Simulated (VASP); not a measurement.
# BN in VASP: a series of runs, part 2 of 3

VASP 6.6.1. The steps go on from the part before.

**3. Single point, LDA**

INCAR

```
  PREC = Accurate
  ENCUT = 520
  EDIFF = 1E-6
  ISMEAR = 0
  SIGMA = 0.02
  LREAL = F
  LASPH = T
  NELM = 120
  ALGO = Normal
  ISIF = 2
  LWAVE = F
  LCHARG = F
  LDIPOL = T
  IDIPOL = 3
  DIPOL = 0.5 0.5 0.500
  GGA = CA
  NBANDS = 11
  GGA_COMPAT = F
  NELMDL = -8
```

KPOINTS

```
regular mesh
0
Gamma
  12 12 1
```

POSCAR

```
BN
1.0
    2.3010000000      0.0000000000      0.0000000000
   -1.1505000000      1.9927244541      0.0000000000
    0.0000000000      0.0000000000     28.0000000000
B N
1 1
Direct
    0.3333333333      0.6666666667      0.5101964286
    0.6666666667      0.3333333333      0.4898035714
```

Potentials or basis: VASP PAW LDA potentials, release 64 (B, N).

Launch:

```bash
> cat potpaw_LDA.64/B/POTCAR potpaw_LDA.64/N/POTCAR > POTCAR
> mpirun -np 1 vasp_std > vasp.out
```

OUTCAR:

```text
PREC = Accurate
   ENCUT = 520
   EDIFF = 1E-6
   ISMEAR = 0
   LREAL = F
   LASPH = T
   NELM = 120
   ISIF = 2
   GGA = CA
   NELMDL = -8

 ion  position               nearest neighbor table
   1  0.333  0.667  0.510-   2 1.45   2 1.45   2 1.45
   2  0.667  0.333  0.490-   1 1.45   1 1.45   1 1.45

  LATTYP: Found a hexagonal cell.
 ALAT       =     2.3010000000
 C/A-ratio  =    12.1686223381

  Lattice vectors:

 A1 = (   2.3010000000,   0.0000000000,   0.0000000000)
 A2 = (  -1.1505000000,   1.9927244541,   0.0000000000)
 A3 = (   0.0000000000,   0.0000000000,  28.0000000000)

Analysis of symmetry for initial positions (statically):
=====================================================================
 Subroutine PRICEL returns:
 Original cell was already a primitive cell.

 Routine SETGRP: Setting up the symmetry group for a
 hexagonal supercell.

 Subroutine GETGRP returns: Found  6 space group operations
 (whereof  6 operations were pure point group operations)
 out of a pool of 24 trial point group operations.

The static configuration has the point symmetry C_3v.

Analysis of symmetry for dynamics (positions and initial velocities):
=====================================================================
 Subroutine PRICEL returns:
 Original cell was already a primitive cell.

 Routine SETGRP: Setting up the symmetry group for a
 hexagonal supercell.

 Subroutine GETGRP returns: Found  6 space group operations
 (whereof  6 operations were pure point group operations)
 out of a pool of 24 trial point group operations.

The dynamic configuration has the point symmetry C_3v.

 Subroutine INISYM returns: Found  6 space group operations
 (whereof  6 operations are pure point group operations),
 and found     1 'primitive' translations

----------------------------------------------------------------------------------------

                                     Primitive cell

  volume of cell :     128.3873

  direct lattice vectors                    reciprocal lattice vectors
     2.301000000  0.000000000  0.000000000     0.434593655  0.250912764  0.000000000
    -1.150500000  1.992724454  0.000000000     0.000000000  0.501825527  0.000000000
     0.000000000  0.000000000 28.000000000     0.000000000  0.000000000  0.035714286

  length of vectors
     2.301000000  2.301000000 28.000000000     0.501825527  0.501825527  0.035714286

  position of ions in fractional coordinates (direct lattice)
     0.333333333  0.666666667  0.510196429
     0.666666667  0.333333333  0.489803571

  ion indices of the primitive-cell ions
   primitive index   ion index
                 1           1
                 2           2

----------------------------------------------------------------------------------------

 KPOINTS: regular mesh

Automatic generation of k-mesh.
 Grid dimensions read from file:
 generate k-points for:   12   12    1

 Generating k-lattice:

  Cartesian coordinates                     Fractional coordinates (reciprocal lattice)
     0.036216138  0.020909397  0.000000000     0.083333333 -0.000000000  0.000000000
     0.000000000  0.041818794  0.000000000     0.000000000  0.083333333  0.000000000
     0.000000000  0.000000000  0.035714286     0.000000000  0.000000000  1.000000000

  Length of vectors
     0.041818794  0.041818794  0.035714286

[... 36 lines left out ...]
   NGXF,Y,Z  is equivalent  to a cutoff of  26.01, 26.01, 24.94 a.u.
 SYSTEM =  unknown system
   PREC   = accura    normal or accurate (medium, high low for compatibility)
   ISTART =      0    job   : 0-new  1-cont  2-samecut
   ICHARG =      2    charge: 1-file 2-atom 10-const
   ISPIN  =      1    spin polarized calculation?
   LNONCOLLINEAR =      F non collinear calculations
   LSORBIT =      F    spin-orbit coupling
   LASPH  =      T    aspherical Exc in radial PAW
   ENCUT  =  520.0 eV  38.22 Ry    6.18 a.u.   4.28  4.28 52.06*2*pi/ulx,y,z
   NELM   =    120;   NELMIN=  2; NELMDL= -8     # of ELM steps
   EDIFF  = 0.1E-05   stopping-criterion for ELM
   LREAL  =      F    real-space projection
   EDIFFG = 0.1E-04   stopping-criterion for IOM
   NSW    =      0    number of steps for IOM
   IBRION =     -1    ionic relax: 0-MD 1-quasi-New 2-CG
   NFREE  =      0    steps in history (QN), initial steepest desc. (CG)
   ISIF   =      2    stress and relaxation
   ISYM   =      2    0-nonsym 1-usesym 2-fastsym
   POTIM  = 0.5000    time-step for ionic-motion
   TEBEG  =    0.0;   TEEND  =   0.0 temperature during run
   PSTRESS=    0.0 pullay stress
   NELECT =       8.0000    total number of electrons
   NUPDOWN=      -1.0000    fix difference up-down
   EMIN   =  10.00;   EMAX   =-10.00  energy-range for DOS
   EFERMI =   0.00;   METHOD = LEGACY
   ISMEAR =     0;   SIGMA  =   0.02  broadening in eV -4-tet -1-fermi 0-gaus
   EFERMI_NEDOS =   21; number of points for ismear=-14 and -15
   IALGO  =     38    algorithm
   IMIX   =      4    mixing-type and parameters
     AMIX     =   0.40;   BMIX     =  1.00
     AMIX_MAG =   1.60;   BMIX_MAG =  1.00
  volume/ion in A,a.u.               =      64.19       433.20
  Fermi-wavevector in a.u.,A,eV,Ry     =   0.649029  1.226487  5.731302  0.421239
  Thomas-Fermi vector in A             =   1.717853
   LORBIT       =      0    0 simple, 1 ext, 2 COOP (PROOUT), +10 PAW based schemes
   GGA     = CA    functional components
   LHFCALC =     F    Hartree Fock is set to
   AEXX    =    0.0000 exact exchange contribution
   IVDW    =     0    specifies the selected vdW correction
   LEPSILON=     F    determine dielectric tensor
   LRPA    =     F    only Hartree local field effects (RPA)
 non-spin polarized calculation
 Gauss-broadening in eV      SIGMA  =   0.02
  energy-cutoff  :      520.00
  volume of cell :      128.39
 maximum number of plane-waves:      3531
 NGX is ok and might be reduce to    18
   NGX =  9   NGY =  9   NGZ =105

 dipolmoment           0.000000      0.000000      0.000000 electrons x Angstroem

 number of electron       7.9999999 magnetization

 dipolmoment           0.000000      0.000000     -0.079860 electrons x Angstroem

 Free energy of the ion-electron system (eV)
  ---------------------------------------------------
  ext. energy  EPLUGINS =         0.00000000
  ---------------------------------------------------
  free energy    TOTEN  =       -16.18782483 eV

  energy without entropy =      -16.18766810  energy(sigma->0) =      -16.18774647

 E-fermi :  -3.2432     XC(G=0):  -1.7964

 val. band max:       -3.2431860326   @ k =   0.0000   0.0000   0.0000
 cond. band min:      -3.2431853005   @ k =   0.0000   0.0000   0.0000
 fundamental gap:      0.0000007321
 Fermi energy:        -3.2431857685

 k-point     1 :       0.0000    0.0000    0.0000
  band No.  band energies     occupation
      1     -23.2479      2.00000
      2     -11.2716      2.00000
      3      -3.4451      2.00000
      4      -3.2432      1.00001
      5      -3.2432      0.99997
      6      -0.5480      0.00000
      7       0.0067      0.00000
      8       0.9307      0.00000
      9       2.0721      0.00000
     10       2.6994      0.00000
     11       3.0037      0.00000
[... 239 lines left out ...]
 k-point    19 :       0.3333    0.3333    0.0000
  band No.  band energies     occupation
      1     -17.9145      2.00000
      2     -12.2168      2.00000
      3     -11.3923      2.00000
      4      -4.9904      2.00000
      5      -0.7680      0.00000
      6       4.1762      0.00000
      7       8.4480      0.00000
      8      11.1482      0.00000
      9      11.3018      0.00000
     10      12.0946      0.00000
     11      12.3573      0.00000

------------------------ aborting loop because EDIFF is reached ----------------------------------------

 vacuum level on the upper side and lower side of the slab       (xc-potential included)        -1.555         1.536

  FORCE on cell =-STRESS in cart. coord.  units (eV):
  Direction    XX          YY          ZZ          XY          YZ          ZX
  --------------------------------------------------------------------------------------
  -------------------------------------------------------------------------------------
  Total        7.8894780      7.8894780     -4.6257529      0.0000000      0.0000000      0.0000000
  in kB       98.4548134     98.4548134    -57.7259525      0.0000000      0.0000000      0.0000000
  external PRESSURE =      46.3945581 kB  Pullay stress =       0.0000000 kB

 VOLUME and BASIS-vectors are now :
 -----------------------------------------------------------------------------
  energy-cutoff  :      520.00
  volume of cell :      128.39
      direct lattice vectors                 reciprocal lattice vectors
     2.301000000  0.000000000  0.000000000     0.434593655  0.250912764  0.000000000
    -1.150500000  1.992724454  0.000000000     0.000000000  0.501825527  0.000000000
     0.000000000  0.000000000 28.000000000     0.000000000  0.000000000  0.035714286

 POSITION                                       TOTAL-FORCE (eV/Angst)
 -----------------------------------------------------------------------------------
     -0.00000      1.32848     14.28550        -0.000000     -0.000000     -8.077153
      1.15050      0.66424     13.71450         0.000000      0.000000      8.077153
 -----------------------------------------------------------------------------------
    total drift:                               -0.000000      0.000000     -0.000052

  FREE ENERGIE OF THE ION-ELECTRON SYSTEM (eV)
  ---------------------------------------------------
  free  energy   TOTEN  =       -16.1878248293 eV

  energy  without entropy=      -16.1876681044  energy(sigma->0) =      -16.18774647

 vacuum level on the upper side and lower side of the slab        -0.497         2.705
```

OSZICAR:

```text
N       E                     dE             d eps       ncg     rms          rms(c)
DAV:   1     0.655940218517E+02    0.65594E+02   -0.32960E+03   450   0.513E+02
DAV:   2    -0.132704737359E+02   -0.78864E+02   -0.65866E+02   656   0.112E+02
DAV:   3    -0.191433721062E+02   -0.58729E+01   -0.58682E+01   597   0.455E+01
[... 18 lines left out ...]
DAV:  22    -0.161878092327E+02   -0.21982E-04   -0.29774E-06   499   0.402E-03    0.533E-04
DAV:  23    -0.161878185599E+02   -0.93272E-05   -0.76820E-07   496   0.104E-03    0.285E-04
DAV:  24    -0.161878233324E+02   -0.47725E-05   -0.32994E-07   469   0.901E-04    0.271E-04
DAV:  25    -0.161878245309E+02   -0.11986E-05   -0.43524E-08   496   0.661E-04    0.129E-04
DAV:  26    -0.161878248293E+02   -0.29838E-06   -0.10620E-08   505   0.234E-04
   1 F= -.16187825E+02 E0= -.16187746E+02  d E =-.156725E-03
```

stdout:

```text
POSCAR found type information on POSCAR B N
 POSCAR found :  2 types and       2 ions
 scaLAPACK will be used
 LDA part: xc-table for (Slater(with rela. corr.)+CA(PZ))
 , standard interpolation
 POSCAR, INCAR and KPOINTS ok, starting setup
 FFT: planning ... GRIDC
 FFT: planning ... GRID_SOFT
 FFT: planning ... GRID
 WAVECAR not read
 entering main loop
```

Wall time 35 s (1 thread of Intel Xeon Platinum 8375C at 2.90GHz (Ice Lake), shared host); peak memory 0.2 GiB.

What came out:

| Quantity | Value |
| --- | --- |
| Free energy | -16.1878 eV |
| Largest force | 8.077 eV/Å |
| Band gap on the k mesh | zero (filled and empty bands touch) |

Forces in eV/Å, atoms in the order of the input:
```
B    0.000  0.000 -8.077
N    0.000  0.000  8.077
```

Levels at points of the mesh, in eV from the Fermi level:
```
           k point  band 1  band 2  band 3  band 4  band 5  band 6  band 7  band 8  band 9
(0.00, 0.00, 0.00)  -20.00   -8.03   -0.20    0.00    0.00    2.70    3.25    4.17    5.32
(0.50, 0.00, 0.00)  -15.59  -10.45   -3.48   -2.62    1.37    7.79   11.20   11.80   12.41
```

**4. Single point, LDA**

INCAR

```
PREC     = Accurate       # precision mode
ENCUT    = 520            # plane-wave cutoff, eV
EDIFF    = 1E-6           # SCF threshold, eV
ISMEAR   = 0              # smearing method
SIGMA    = 0.02           # smearing width, eV
LREAL    = F              # projectors in reciprocal space
LASPH    = T              # aspherical terms in the spheres
NELM     = 120            # most SCF steps
ALGO     = Normal         # electronic algorithm
ISIF     = 2              # what is computed and relaxed
LWAVE    = F              # write WAVECAR
LCHARG   = F              # write CHGCAR
LDIPOL   = T            
IDIPOL   = 3            
DIPOL    = 0.5 0.5 0.500
NBANDS   = 11             # bands
GGA_COMPAT= F            
NELMDL   = -8
```

KPOINTS

```
Automatic mesh
0
Gamma
  12 12 1
```

POSCAR

```
BN
1.0
    2.3010000000      0.0000000000      0.0000000000
   -1.1505000000      1.9927244541      0.0000000000
    0.0000000000      0.0000000000     28.0000000000
B N
1 1
Direct
    0.3333333333      0.6666666667      0.5153035714
    0.6666666667      0.3333333333      0.4846964286
```

Launch:

```bash
> cat potpaw_LDA.64/B/POTCAR potpaw_LDA.64/N/POTCAR > POTCAR
> mpirun -np 1 vasp_std > vasp.out
```

Wall time 32 s (1 thread of Intel Xeon Platinum 8375C at 2.90GHz (Ice Lake), shared host); peak memory 0.2 GiB.

Results (log left out):

```yaml
Free_energy: -13.9516 eV
Largest_force: 7.494 eV/Å
Band_gap_on_the_k_mesh: zero (band 4 reaches -3.02 eV, above the bottom of band 5 at -4.84 eV)
```

Forces in eV/Å, atoms in the order of the input:
```
B    0.000  0.000 -7.494
N    0.000  0.000  7.494
```

Levels at points of the mesh, in eV from the Fermi level:
```csv
k point,band 1,band 2,band 3,band 4,band 5,band 6,band 7,band 8
"(0.00, 0.00, 0.00)",-19.16,-7.76,-1.26,1.81,1.81,4.27,5.16,6.00
"(0.50, 0.00, 0.00)",-14.35,-9.30,-2.56,-1.40,0.86,6.01,11.94,12.02
```

**5. Single point, LDA**

INCAR

```
SYSTEM = BN
PREC = Accurate
ENCUT = 520
EDIFF = 1E-6
ISMEAR = 0
SIGMA = 0.02
LREAL = .False.
LASPH = .True.
NELM = 120
ALGO = Normal
ISIF = 2
LWAVE = .False.
LCHARG = .True.
LDIPOL = .True.
IDIPOL = 3
DIPOL = 0.5 0.5 0.500
LELF = .True.
LVHAR = .True.
LVACPOTAV = .True.
NBANDS = 11
GGA_COMPAT = .False.
NELMDL = -8
```

KPOINTS

```
Automatic mesh
0
Gamma
  12 12 1
  0 0 0
```

POSCAR

```
BN
1.0
    2.3010000000      0.0000000000      0.0000000000
   -1.1505000000      1.9927244541      0.0000000000
    0.0000000000      0.0000000000     28.0000000000
B N
1 1
Direct
    0.3333333333      0.6666666667      0.5025535714
    0.6666666667      0.3333333333      0.4974464286
```

Potentials or basis: VASP PAW LDA potentials, release 64 (B, N).

Launch:

```bash
> cat potpaw_LDA.64/B/POTCAR potpaw_LDA.64/N/POTCAR > POTCAR
> mpirun -np 1 vasp_std > vasp.out
```

OUTCAR:

```text
SYSTEM = BN
   PREC = Accurate
   ENCUT = 520
   EDIFF = 1E-6
   ISMEAR = 0
   LREAL = .False.
   LASPH = .True.
   NELM = 120
   ISIF = 2
   NELMDL = -8

 ion  position               nearest neighbor table
   1  0.333  0.667  0.503-   2 1.34   2 1.34   2 1.34
   2  0.667  0.333  0.497-   1 1.34   1 1.34   1 1.34

  LATTYP: Found a hexagonal cell.
 ALAT       =     2.3010000000
 C/A-ratio  =    12.1686223381

  Lattice vectors:

 A1 = (   2.3010000000,   0.0000000000,   0.0000000000)
 A2 = (  -1.1505000000,   1.9927244541,   0.0000000000)
 A3 = (   0.0000000000,   0.0000000000,  28.0000000000)

Analysis of symmetry for initial positions (statically):
=====================================================================
 Subroutine PRICEL returns:
 Original cell was already a primitive cell.

 Routine SETGRP: Setting up the symmetry group for a
 hexagonal supercell.

 Subroutine GETGRP returns: Found  6 space group operations
 (whereof  6 operations were pure point group operations)
[... 172 lines left out ...]
      1     -23.6282      2.00000
      2     -11.3563      2.00000
      3      -5.4050      2.00000
      4      -5.4050      2.00000
      5      -0.6562      0.00000
      6       0.5762      0.00000
      7       1.0536      0.00000
      8       1.4997      0.00000
      9       1.8548      0.00000
     10       2.5081      0.00000
     11       2.7871      0.00000
[... 239 lines left out ...]
 k-point    19 :       0.3333    0.3333    0.0000
  band No.  band energies     occupation
      1     -18.8249      2.00000
      2     -14.0159      2.00000
      3     -11.8905      2.00000
      4      -4.6041      2.00000
      5       0.4371      0.00000
      6       7.8946      0.00000
      7      10.8841      0.00000
      8      11.5351      0.00000
      9      11.6906      0.00000
     10      13.0573      0.00000
     11      13.1446      0.00000

------------------------ aborting loop because EDIFF is reached ----------------------------------------

  FORCE on cell =-STRESS in cart. coord.  units (eV):
  Direction    XX          YY          ZZ          XY          YZ          ZX
  --------------------------------------------------------------------------------------
  -------------------------------------------------------------------------------------
  Total       11.2518204     11.2518204     -0.2654959      0.0000000      0.0000000     -0.0000000
  in kB      140.4143433    140.4143433     -3.3131912      0.0000000      0.0000000     -0.0000000
  external PRESSURE =      92.5051652 kB  Pullay stress =       0.0000000 kB

 VOLUME and BASIS-vectors are now :
 -----------------------------------------------------------------------------
  energy-cutoff  :      520.00
  volume of cell :      128.39
      direct lattice vectors                 reciprocal lattice vectors
     2.301000000  0.000000000  0.000000000     0.434593655  0.250912764  0.000000000
    -1.150500000  1.992724454  0.000000000     0.000000000  0.501825527  0.000000000
     0.000000000  0.000000000 28.000000000     0.000000000  0.000000000  0.035714286

 POSITION                                       TOTAL-FORCE (eV/Angst)
 -----------------------------------------------------------------------------------
     -0.00000      1.32848     14.07150         0.000000     -0.000000     -1.703947
      1.15050      0.66424     13.92850        -0.000000      0.000000      1.703947
 -----------------------------------------------------------------------------------
    total drift:                               -0.000000      0.000000      0.000021

  FREE ENERGIE OF THE ION-ELECTRON SYSTEM (eV)
  ---------------------------------------------------
  free  energy   TOTEN  =       -18.2487338101 eV

  energy  without entropy=      -18.2487338101  energy(sigma->0) =      -18.24873381

 vacuum level on the upper side and lower side of the slab         0.437         1.726
```

stdout:

```text
POSCAR found type information on POSCAR B N
 POSCAR found :  2 types and       2 ions
 scaLAPACK will be used
 LDA part: xc-table for (Slater(with rela. corr.)+CA(PZ))
 , standard interpolation
 POSCAR, INCAR and KPOINTS ok, starting setup
 FFT: planning ... GRIDC
 FFT: planning ... GRID_SOFT
 FFT: planning ... GRID
 WAVECAR not read
 entering main loop
 -----------------------------------------------------------------------------
|                                                                             |
|           W    W    AA    RRRRR   N    N  II  N    N   GGGG   !!!           |
|           W    W   A  A   R    R  NN   N  II  NN   N  G    G  !!!           |
|           W    W  A    A  R    R  N N  N  II  N N  N  G       !!!           |
|           W WW W  AAAAAA  RRRRR   N  N N  II  N  N N  G  GGG   !            |
|           WW  WW  A    A  R   R   N   NN  II  N   NN  G    G                |
|           W    W  A    A  R    R  N    N  II  N    N   GGGG   !!!           |
|                                                                             |
|     Did not find any points to average over, which means that no vacuum     |
|     field-free region was found. Please increase the size of  your cell     |
|     in the dimension of the dipole correction to obtain accurate            |
|     workfunction values.                                                    |
|                                                                             |
 -----------------------------------------------------------------------------
```

Run time: 33 s. Hardware: 1 thread of Intel Xeon Platinum 8375C at 2.90GHz (Ice Lake), shared host; peak memory 0.2 GiB.

Results:

* Free energy: -18.2487 eV
* Largest force: 1.704 eV/Å
* Band gap on the k mesh: 3.95 eV, indirect (least direct gap 4.75 eV)

Forces on the atoms (eV/Å):
```
B    0.000  0.000 -1.704
N    0.000  0.000  1.704
```

(Continued in part 3 of 3.)
